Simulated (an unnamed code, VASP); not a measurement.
**SnGeH in VASP and in the unnamed code**

```
CELL_PARAMETERS angstrom
4.33841 0.00000 0.00000
-2.16920 3.75717 0.00000
0.00000 0.00000 18.07709
ATOMIC_POSITIONS crystal
Ge 0.33333 0.66667 0.26426
Sn 0.66667 0.33333 0.22127
H 0.33333 0.11111 0.44681
```

Alike in both runs: task single point; functional PBE; dispersion D3(BJ); k mesh 6 × 6 × 1; occupations gaussian, width 0.05 eV; collinear spin.

|  | VASP | unnamed code |
| --- | --- | --- |
| version | VASP 6.6.1 | unnamed code |
| potentials or method | VASP PAW PBE potentials, release 64 (Ge_d, Sn_d, H) | scalar-relativistic, plane waves, PAW |
| plane-wave cutoff (eV) | 410 | 420 |
| valence electrons in the cell | 29 | 29 |

```csv
,VASP,unnamed code,unnamed code less VASP
gap on the k mesh at the Fermi level (eV),0.18,0.18,+0.001
least direct gap on the mesh (eV),0.18,0.18,+0.001
rms of the force components (eV/Å),0.019,0.018,-0.0006
net moment per atom (μB),0.33,0.33,0.000
size of the moment on the site where the two differ most (μB),0.38,0.94,+0.560
```

Site moments also hang on the region over which each program counts them. Atom by atom the forces differ by 0.001 eV/Å (rms over components). The unnamed code's warnings: stability check not made.

Cost of the runs:

|  | VASP | unnamed code |
| --- | --- | --- |
| wall time | not given | 40 s |
| run on | 1 core | 1 thread |
| processor | virtual AMD Turin | Arm Neoverse V2 |
| launch command | `mpirun -np 1 vasp_std > vasp.out` | `dft run input.yaml --threads 1 --pin off --max-ram 3072MiB --backend cpu --events-out ev --progress --plain --runs-dir out` |

Each time is that of a single run on a shared host, so it is rough. A time includes anything else that the run computed. The unnamed code was a development build. These times show the scale of the cost.
